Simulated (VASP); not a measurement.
A run of VASP 6.6.1 is set up as follows.

Contents of POSCAR:

```
HBr
1.0
    3.3371903104      0.0000000000      0.0000000000
    0.0000000000      7.5944055448      0.0000000000
   -0.2281851856      0.0000000000      7.6061728530
H Br
4 4
Direct
    0.0000000000      0.0000000000      0.0000000000
    0.0000000000      0.5000000000      0.5000000000
    0.5000000000      0.0000000000      0.5000000000
    0.5000000000      0.5000000000      0.0000000000
    0.5000000000      0.0000000000      0.0000000000
    0.5000000000      0.5000000000      0.5000000000
    0.0000000000      0.0000000000      0.5000000000
    0.0000000000      0.5000000000      0.0000000000
```

Contents of INCAR.step1:

```
PREC = Accurate
ENCUT = 520
ISMEAR = 0
SIGMA = 0.02
LREAL = F
LASPH = T
NELM = 80
NBANDS = 26
GGA = PE
ALGO = Normal
EDIFF = 1E-4
LWAVE = T
LCHARG = F
```

INCAR.step2

```
PREC = Accurate
ENCUT = 520
EDIFF = 1E-6
ISMEAR = 0
SIGMA = 0.02
LREAL = F
LASPH = T
NELM = 80
ALGO = Normal
ISIF = 2
LWAVE = F
LCHARG = T
METAGGA = R2SCAN
LMIXTAU = T
LELF = T
LVHAR = T
NBANDS = 26
ISTART = 1
```

KPOINTS

```
Automatic mesh
0
Gamma
  8 4 4
  0.5 0.5 0.5
```

Potentials or basis: VASP PAW PBE potentials, release 64 (H, Br).

Launch:

```bash
$ cat potpaw_PBE.64/H/POTCAR potpaw_PBE.64/Br/POTCAR > POTCAR
$ cp INCAR.step1 INCAR
$ mpirun -np 1 vasp_std > vasp.out
$ cp INCAR.step2 INCAR
$ mpirun -np 1 vasp_std > vasp.out
```

Task: What does it give for the pressure?

Result: -0.1 GPa.

Task: What does it give for the band gap on the k mesh?

Result: 2.66 eV.

Stress tensor (GPa, compression positive):
```
-0.34  0.00  0.10
 0.00 -0.03  0.00
 0.10  0.00 -0.03
```

Caveat: the PAW data sets were made with another functional, which shifts forces and pressure a little; a shifted mesh leaves out Γ, where band edges can lie. r2SCAN opens gaps a little over a GGA but as a rule still falls short of measured ones.

Cost: the r2SCAN single point behind this (8 atoms in its input) needed 4.8 min (wall time) on one MPI rank of Intel Xeon 6975P-C (Granite Rapids). The host was shared with other jobs, which can slow a run.
